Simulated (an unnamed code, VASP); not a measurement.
## Two plane-wave programs on H2S

```xyz
3
Lattice="12.3256 0.0000 0.0000 0.0000 12.8256 0.0000 0.0000 0.0000 13.3256" Properties=species:S:1:pos:R:3 pbc="T T T"
S     6.5260    6.5546    6.1229
H     6.3630    5.5315    6.9889
H     5.7480    7.3657    6.8735
```

Alike in both runs: task single point; functional revPBE; dispersion D3(BJ); k mesh 1 × 1 × 1; occupations gaussian, width 0.005 eV; no spin polarisation.

```csv
,VASP,unnamed code
version,VASP 6.6.1,unnamed code
potentials or method,"VASP PAW PBE potentials, release 64 (S, H_h)","scalar-relativistic, plane waves, PAW"
plane-wave cutoff (eV),1000,420
valence electrons in the cell,8,8
```

The unnamed code gave:

| Property | Result |
| --- | --- |
| rms of the force components (eV/Å) | 0.022 |

Problem. What did VASP give for the same quantities?

Solution. rms of the force components (eV/Å): 0.038.

VASP's potentials were made for PBE, not for revPBE. Atom by atom the forces differ by 0.057 eV/Å (rms over components).

Cost of the runs:

- unnamed code: 3.2 s of wall time on 1 NVIDIA H100 GPU, with 2 threads of an AMD EPYC 7R13 (Zen 3).

Each time is that of a single run on a host shared with other jobs, which can slow it. A time includes anything else that the run computed. The unnamed code was a development build.
